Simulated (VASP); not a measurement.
Input of a VASP 6.6.1 run:

File INCAR:

```
  PREC = Accurate
  ENCUT = 560
  EDIFF = 1E-6
  ISMEAR = -1
  SIGMA = 0.05
  LREAL = F
  LASPH = T
  NELM = 200
  ALGO = Normal
  ISIF = 2
  LWAVE = F
  LCHARG = T
  ISPIN = 2
  MAGMOM = 1.5 0
  LORBIT = 11
  LMAXMIX = 4
  GGA = PS
  LELF = T
  LVHAR = T
  NBANDS = 26
  GGA_COMPAT = F
```

Contents of KPOINTS:

```
Automatic mesh
0
Gamma
  10 10 10
```

Contents of POSCAR:

```
VRu
1.0
    2.9900000000      0.0000000000      0.0000000000
    0.0000000000      2.9900000000      0.0000000000
    0.0000000000      0.0000000000      2.9900000000
V Ru
1 1
Direct
    0.3950000000      0.3950000000      0.3950000000
    0.1050000000      0.1050000000      0.1050000000
```

Potentials or basis: VASP PAW PBE potentials, release 64 (V_sv, Ru_sv).

Launch:

```bash
$ cat potpaw_PBE.64/V_sv/POTCAR potpaw_PBE.64/Ru_sv/POTCAR > POTCAR
$ mpirun -np 1 vasp_std > vasp.out
```

**Question.** Estimate the pressure.

**Answer.** 180.5 GPa.

**Question.** Predict the largest force.

**Answer.** 49.032 eV/Å.

Stress tensor (GPa, compression positive):
```
180.47 130.76 130.76
130.76 180.47 130.76
130.76 130.76 180.47
```

Caveat: the cell differs from its parent crystal (shortest bond scaled by 0.58); atoms lie so close that the PAW spheres overlap strongly, which falsifies energies and pressures; the cell stands under pressure; the moments typed at the start vanished in this run; the PAW data sets were made with another functional, which shifts forces and pressure a little.

Time and hardware: the PBEsol single point behind this (2 atoms in its input) took 2.4 min on one MPI rank of Intel Xeon Platinum 8259CL (Skylake/Cascade Lake). The host was shared with other jobs.
